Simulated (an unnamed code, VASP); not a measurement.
## Two plane-wave programs on La2O3

```xyz
5
Lattice="0.0000 3.4896 3.5290 3.4913 0.0000 3.5290 3.4913 3.4896 0.0000" Properties=species:S:1:pos:R:3 pbc="T T T"
La    3.4913    3.4896    5.0734
La    3.4913    3.4896    1.9846
O     1.7457    1.7448    0.3875
O     1.7457    1.7448    3.1415
O     0.0000    0.0000    0.0000
```

Alike in both runs: functional PBE; k mesh 4 × 4 × 4; occupations gaussian, width 0.1 eV; no spin polarisation.

The unnamed code relaxed the structure, and its values are those at the end. VASP's run is a single point on that final structure, the one shown.

|  | VASP | unnamed code |
| --- | --- | --- |
| version | VASP 6.6.1 | unnamed code |
| potentials or method | VASP PAW PBE potentials, release 64 (La, O) | scalar-relativistic, plane waves, PAW |
| plane-wave cutoff (eV) | 520 | 420 |
| valence electrons in the cell | 40 | 40 |

```tsv
	VASP	unnamed code	unnamed code less VASP
gap on the k mesh at the Fermi level (eV)	none	none	-
pressure (GPa)	-0.1	0.0	+0.16
```

A gap of «none» marks a metal or a gap that the smearing closes.

The k mesh is coarse, so the values compare programs but aren't converged. Neither program's run includes spin-orbit coupling.

Run times:

|  | unnamed code | VASP |
| --- | --- | --- |
| wall time | 61 s | not given |
| run on | 1 thread | 1 core |
| processor | Intel Xeon Platinum 8488C (Sapphire Rapids) | Intel Xeon Platinum 8488C (Sapphire Rapids) |
| launch command | `dft run input.yaml --threads 1 --pin off --max-ram 2560MiB --backend cpu --events-out ev --progress --plain --runs-dir out` | `mpirun -np 1 vasp_std > vasp.out` |

Each time is that of a single run on a host shared with other jobs, which can slow it. The unnamed code's time covers its whole relaxation, of 13 steps. The unnamed code was a development build. These times show the scale of the cost.
